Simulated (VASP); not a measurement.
# TaSb (zincblende type) (F-43m) in VASP: further runs

Runs on TaSb (zincblende type). Level: PBE. Tasks: single point.

Everything below comes from runs of VASP 6.6.1. Logs are shortened: lines on timing, memory, paths and dates and some standing lists are left out, and cuts for length are marked.

## 1. The cell of the first run

Symmetry: F-43m, No. 216, cubic system. Conventional cell: a = 5.481 Å, b = 5.481 Å, c = 5.481 Å, α = 90.00°, β = 90.00°, γ = 90.00°. Within 3.1 Å of Ta (site symmetry -43m) lie 4 Sb at 2.37 Å. Within 3.1 Å of Sb (site symmetry -43m) lie 4 Ta at 2.37 Å.

## 2. Single point, PBE

Input file INCAR:

```
PREC     = Accurate       # precision mode
ENCUT    = 520            # plane-wave cutoff, eV
EDIFF    = 1E-6           # SCF threshold, eV
ISMEAR   = -1             # smearing method
SIGMA    = 0.05           # smearing width, eV
LREAL    = F              # projectors in reciprocal space
LASPH    = T              # aspherical terms in the spheres
NELM     = 80             # most SCF steps
ALGO     = Normal         # electronic algorithm
ISIF     = 2              # what is computed and relaxed
LWAVE    = F              # write WAVECAR
LCHARG   = F              # write CHGCAR
GGA      = PE             # functional
NBANDS   = 15             # bands
```

Input file KPOINTS:

```
regular mesh
0
Gamma
  12 12 12
```

Input file POSCAR:

```
TaSb
1.0
    0.0000000000      2.7402934961      2.7402934961
    2.7402934961      0.0000000000      2.7402934961
    2.7402934961      2.7402934961      0.0000000000
Ta Sb
1 1
Direct
    0.0000000000      0.0000000000      0.0000000000
    0.2500000000      0.2500000000      0.2500000000
```

Potentials or basis: VASP PAW PBE potentials, release 64 (Ta_pv, Sb).

On the command line:

```console
$ cat potpaw_PBE.64/Ta_pv/POTCAR potpaw_PBE.64/Sb/POTCAR > POTCAR
$ mpirun -np 1 vasp_std > vasp.out
```

OUTCAR:

```text
PREC = Accurate
   ENCUT = 520
   EDIFF = 1E-6
   ISMEAR = -1
   LREAL = F
   LASPH = T
   NELM = 80
   ISIF = 2
   GGA = PE

 ion  position               nearest neighbor table
   1  0.000  0.000  0.000-   2 2.37   2 2.37   2 2.37   2 2.37
   2  0.250  0.250  0.250-   1 2.37   1 2.37   1 2.37   1 2.37

  LATTYP: Found a face centered cubic cell.
 ALAT       =     5.4805869922

  Lattice vectors:

 A1 = (   0.0000000000,   2.7402934961,   2.7402934961)
 A2 = (   2.7402934961,   0.0000000000,   2.7402934961)
 A3 = (   2.7402934961,   2.7402934961,   0.0000000000)

Analysis of symmetry for initial positions (statically):
=====================================================================
 Subroutine PRICEL returns:
 Original cell was already a primitive cell.

 Routine SETGRP: Setting up the symmetry group for a
 face centered cubic supercell.

 Subroutine GETGRP returns: Found 24 space group operations
 (whereof 24 operations were pure point group operations)
 out of a pool of 48 trial point group operations.

The static configuration has the point symmetry T_d .

Analysis of symmetry for dynamics (positions and initial velocities):
=====================================================================
 Subroutine PRICEL returns:
 Original cell was already a primitive cell.

 Routine SETGRP: Setting up the symmetry group for a
 face centered cubic supercell.

 Subroutine GETGRP returns: Found 24 space group operations
 (whereof 24 operations were pure point group operations)
 out of a pool of 48 trial point group operations.

The dynamic configuration has the point symmetry T_d .

 Subroutine INISYM returns: Found 24 space group operations
 (whereof 24 operations are pure point group operations),
 and found     1 'primitive' translations

----------------------------------------------------------------------------------------

                                     Primitive cell

  volume of cell :      41.1549

  direct lattice vectors                    reciprocal lattice vectors
     0.000000000  2.740293496  2.740293496    -0.182462207  0.182462207  0.182462207
     2.740293496  0.000000000  2.740293496     0.182462207 -0.182462207  0.182462207
     2.740293496  2.740293496  0.000000000     0.182462207  0.182462207 -0.182462207

  length of vectors
     3.875360227  3.875360227  3.875360227     0.316033814  0.316033814  0.316033814

  position of ions in fractional coordinates (direct lattice)
     0.000000000  0.000000000  0.000000000
     0.250000000  0.250000000  0.250000000

  ion indices of the primitive-cell ions
   primitive index   ion index
                 1           1
                 2           2

----------------------------------------------------------------------------------------

 KPOINTS: regular mesh

Automatic generation of k-mesh.
 Grid dimensions read from file:
 generate k-points for:   12   12   12

 Generating k-lattice:

  Cartesian coordinates                     Fractional coordinates (reciprocal lattice)
    -0.015205184  0.015205184  0.015205184     0.083333333  0.000000000  0.000000000
     0.015205184 -0.015205184  0.015205184     0.000000000  0.083333333  0.000000000
     0.015205184  0.015205184 -0.015205184     0.000000000  0.000000000  0.083333333

  Length of vectors
     0.026336151  0.026336151  0.026336151

  Shift w.r.t. Gamma in fractional coordinates (k-lattice)
     0.000000000  0.000000000  0.000000000

 Subroutine IBZKPT returns following result:
 ===========================================

 Found     72 irreducible k-points:

 Following reciprocal coordinates:
            Coordinates               Weight
  0.000000  0.000000  0.000000      1.000000
  0.083333  0.000000  0.000000      8.000000
  0.166667  0.000000  0.000000      8.000000
  0.250000  0.000000  0.000000      8.000000
  0.333333  0.000000  0.000000      8.000000
  0.416667  0.000000  0.000000      8.000000
[... 16 lines left out ...]
  0.500000  0.166667  0.000000     24.000000
 -0.416667  0.166667  0.000000     24.000000
 [... further k-points ...]
   k-points           NKPTS =     72   k-points in BZ     NKDIM =     72   number of bands    NBANDS=     15
   number of dos      NEDOS =    301   number of ions     NIONS =      2
   total plane-waves  NPLWV =  27000
   dimension x,y,z NGX =    30 NGY =   30 NGZ =   30
   dimension x,y,z NGXF=    60 NGYF=   60 NGZF=   60
   ions per type =               1   1
   NGX,Y,Z   is equivalent  to a cutoff of  12.87, 12.87, 12.87 a.u.
   NGXF,Y,Z  is equivalent  to a cutoff of  25.74, 25.74, 25.74 a.u.
 SYSTEM =  unknown system
   PREC   = accura    normal or accurate (medium, high low for compatibility)
   ISTART =      0    job   : 0-new  1-cont  2-samecut
   ICHARG =      2    charge: 1-file 2-atom 10-const
   ISPIN  =      1    spin polarized calculation?
   LNONCOLLINEAR =      F non collinear calculations
   LSORBIT =      F    spin-orbit coupling
   LASPH  =      T    aspherical Exc in radial PAW
   ENCUT  =  520.0 eV  38.22 Ry    6.18 a.u.   7.21  7.21  7.21*2*pi/ulx,y,z
   NELM   =     80;   NELMIN=  2; NELMDL= -5     # of ELM steps
   EDIFF  = 0.1E-05   stopping-criterion for ELM
   LREAL  =      F    real-space projection
   EDIFFG = 0.1E-04   stopping-criterion for IOM
   NSW    =      0    number of steps for IOM
   IBRION =     -1    ionic relax: 0-MD 1-quasi-New 2-CG
   NFREE  =      0    steps in history (QN), initial steepest desc. (CG)
   ISIF   =      2    stress and relaxation
   ISYM   =      2    0-nonsym 1-usesym 2-fastsym
   POTIM  = 0.5000    time-step for ionic-motion
   TEBEG  =    0.0;   TEEND  =   0.0 temperature during run
   PSTRESS=    0.0 pullay stress
   NELECT =      16.0000    total number of electrons
   NUPDOWN=      -1.0000    fix difference up-down
   EMIN   =  10.00;   EMAX   =-10.00  energy-range for DOS
   EFERMI =   0.00;   METHOD = LEGACY
   ISMEAR =    -1;   SIGMA  =   0.05  broadening in eV -4-tet -1-fermi 0-gaus
   EFERMI_NEDOS =   21; number of points for ismear=-14 and -15
   IALGO  =     38    algorithm
   IMIX   =      4    mixing-type and parameters
     AMIX     =   0.40;   BMIX     =  1.00
     AMIX_MAG =   1.60;   BMIX_MAG =  1.00
  volume/ion in A,a.u.               =      20.58       138.86
  Fermi-wavevector in a.u.,A,eV,Ry     =   1.194834  2.257910 19.424078  1.427629
  Thomas-Fermi vector in A             =   2.330815
   LORBIT       =      0    0 simple, 1 ext, 2 COOP (PROOUT), +10 PAW based schemes
   GGA     = PE    functional components
   LHFCALC =     F    Hartree Fock is set to
   AEXX    =    0.0000 exact exchange contribution
   IVDW    =     0    specifies the selected vdW correction
   LEPSILON=     F    determine dielectric tensor
   LRPA    =     F    only Hartree local field effects (RPA)
 non-spin polarized calculation
  energy-cutoff  :      520.00
  volume of cell :       41.15
 maximum number of plane-waves:      1125
 NGX is ok and might be reduce to    30

 number of electron      16.0000001 magnetization

 Free energy of the ion-electron system (eV)
  ---------------------------------------------------
  ext. energy  EPLUGINS =         0.00000000
  ---------------------------------------------------
  free energy    TOTEN  =       -10.31814702 eV

  energy without entropy =      -10.30601161  energy(sigma->0) =      -10.31207932

 E-fermi :   8.3382     XC(G=0): -11.3106

 val. band max:        8.3374009705   @ k =   0.4167   0.0833   0.0000
 cond. band min:       8.3498960744   @ k =  -0.0833   0.0833   0.0000
 fundamental gap:      0.0124951039
 Fermi energy:         8.3381733612

 k-point     1 :       0.0000    0.0000    0.0000
  band No.  band energies     occupation
      1     -26.3396      2.00000
      2     -26.3396      2.00000
      3     -26.3396      2.00000
      4      -4.2747      2.00000
      5       4.4525      2.00000
      6       4.4525      2.00000
      7       4.4525      2.00000
      8       8.3812      0.59424
      9       8.3812      0.59424
     10      12.7829      0.00000
     11      15.3357      0.00000
     12      15.3357      0.00000
     13      15.3357      0.00000
     14      18.5076      0.00000
     15      18.5076      0.00000

 k-point     2 :       0.0833    0.0000    0.0000
  band No.  band energies     occupation
      1     -26.3509      2.00000
      2     -26.3414      2.00000
      3     -26.3414      2.00000
      4      -4.1646      2.00000
      5       4.3004      2.00000
      6       4.5038      2.00000
      7       4.5038      2.00000
      8       8.3190      1.18937
      9       8.3190      1.18937
     10      13.0732      0.00000
     11      14.8378      0.00000
     12      15.5194      0.00000
     13      15.5194      0.00000
     14      17.5159      0.00000
     15      18.1609      0.00000

 k-point     3 :       0.1667    0.0000    0.0000
  band No.  band energies     occupation
      1     -26.3815      2.00000
      2     -26.3463      2.00000
      3     -26.3463      2.00000
      4      -3.8501      2.00000
      5       3.9296      2.00000
      6       4.6351      2.00000
      7       4.6351      2.00000
      8       8.2036      1.87294
      9       8.2036      1.87294
     10      13.2172      0.00000
     11      14.2236      0.00000
     12      15.7856      0.00000
     13      15.7856      0.00000
     14      16.2899      0.00000
     15      17.5591      0.00000
[... 343 lines left out ...]
 k-point    23 :       0.5000    0.1667    0.0000
  band No.  band energies     occupation
      1     -26.4947      2.00000
      2     -26.3861      2.00000
      3     -26.3752      2.00000
      4      -2.0677      2.00000
      5       2.9896      2.00000
      6       4.5642      2.00000
      7       5.2170      2.00000
      8       8.1545      1.95044
      9       8.8860      0.00003
     10       8.9746      0.00001
     11      12.2625      0.00000
     12      12.7088      0.00000
     13      14.4551      0.00000
     14      18.9394      0.00000
     15      19.3928      0.00000

 k-point    24 :      -0.4167    0.1667    0.0000
  band No.  band energies     occupation
      1     -26.4969      2.00000
      2     -26.3904      2.00000
      3     -26.3722      2.00000
      4      -2.0221      2.00000
      5       3.0793      2.00000
      6       4.4159      2.00000
      7       5.2001      2.00000
      8       8.2256      1.80957
      9       8.5546      0.02601
     10       9.2825      0.00000
     11      12.1146      0.00000
     12      12.7892      0.00000
     13      14.3714      0.00000
     14      18.8187      0.00000
     15      19.4912      0.00000

 [... further k-points ...]
[... 5 lines left out ...]
  --------------------------------------------------------------------------------------
  -------------------------------------------------------------------------------------
  Total       18.2332637     18.2332637     18.2332637      0.0000000      0.0000000     -0.0000000
  in kB      709.8290359    709.8290359    709.8290359      0.0000000      0.0000000     -0.0000000
  external PRESSURE =     709.8290359 kB  Pullay stress =       0.0000000 kB

 VOLUME and BASIS-vectors are now :
 -----------------------------------------------------------------------------
  energy-cutoff  :      520.00
  volume of cell :       41.15
      direct lattice vectors                 reciprocal lattice vectors
     0.000000000  2.740293496  2.740293496    -0.182462207  0.182462207  0.182462207
     2.740293496  0.000000000  2.740293496     0.182462207 -0.182462207  0.182462207
     2.740293496  2.740293496  0.000000000     0.182462207  0.182462207 -0.182462207

 POSITION                                       TOTAL-FORCE (eV/Angst)
 -----------------------------------------------------------------------------------
      0.00000      0.00000      0.00000         0.000000      0.000000     -0.000000
      1.37015      1.37015      1.37015        -0.000000     -0.000000      0.000000
 -----------------------------------------------------------------------------------
    total drift:                                0.000000      0.000000     -0.000000

  FREE ENERGIE OF THE ION-ELECTRON SYSTEM (eV)
  ---------------------------------------------------
  free  energy   TOTEN  =       -10.3181470192 eV

  energy  without entropy=      -10.3060116133  energy(sigma->0) =      -10.31207932
```

Run time: 47 s. Hardware: 1 thread of Intel Xeon Platinum 8375C at 2.90GHz (Ice Lake), shared host; peak memory 0.2 GiB.

What came out:

| Item | Value |
| --- | --- |
| Free energy | -10.3181 eV |
| Pressure | 71.0 GPa |
| Band gap on the k mesh | zero (bands 8 and 9 overlap by 0.73 eV) |

Caveat: the cell stands under pressure; spin-orbit coupling is left out, which moves the levels of the heavy elements.

## 3. Single point, PBE

Input file INCAR:

```
  PREC = Accurate
  ENCUT = 520
  EDIFF = 1E-6
  ISMEAR = -1
  SIGMA = 0.05
  LREAL = F
  LASPH = T
  NELM = 100
  ALGO = Normal
  ISIF = 2
  LWAVE = F
  LCHARG = F
  GGA = PE
  NBANDS = 15
```

Input file KPOINTS:

```
Automatic mesh
0
Gamma
  12 12 12
```

Input file POSCAR:

```
TaSb
1.0
    0.0000000000      2.7412919852      2.7412919852
    2.7412919852      0.0000000000      2.7412919852
    2.7412919852      2.7412919852      0.0000000000
Ta Sb
1 1
Direct
    0.0000000000      0.0000000000      0.0000000000
    0.2500000000      0.2500000000      0.2500000000
```

Potentials or basis: VASP PAW PBE potentials, release 64 (Ta_pv, Sb).

On the command line:

```console
$ cat potpaw_PBE.64/Ta_pv/POTCAR potpaw_PBE.64/Sb/POTCAR > POTCAR
$ mpirun -np 1 vasp_std > vasp.out
```

It took 42 s on 1 thread of Intel Xeon 8481C, shared host; peak memory 0.2 GiB.

Results (log left out):

| Item | Value |
| --- | --- |
| Free energy | -10.3380 eV |
| Pressure | 70.6 GPa |
| Band gap on the k mesh | zero (bands 8 and 9 overlap by 0.73 eV) |

Levels at points of the mesh, in eV from the Fermi level:
```
           k point  band 5  band 6  band 7  band 8  band 9  band 10  band 11  band 12
(0.00, 0.00, 0.00)   -3.88   -3.88   -3.88    0.04    0.04     4.44     6.99     6.99
(0.50, 0.00, 0.00)   -5.49   -3.41   -3.41    0.54    0.54     0.60     4.41     4.41
(0.50, 0.50, 0.00)   -6.35   -1.88   -1.76   -1.76    0.63     0.69     1.56     1.56
```

Caveat: the cell stands under pressure; spin-orbit coupling is left out, which moves the levels of the heavy elements.
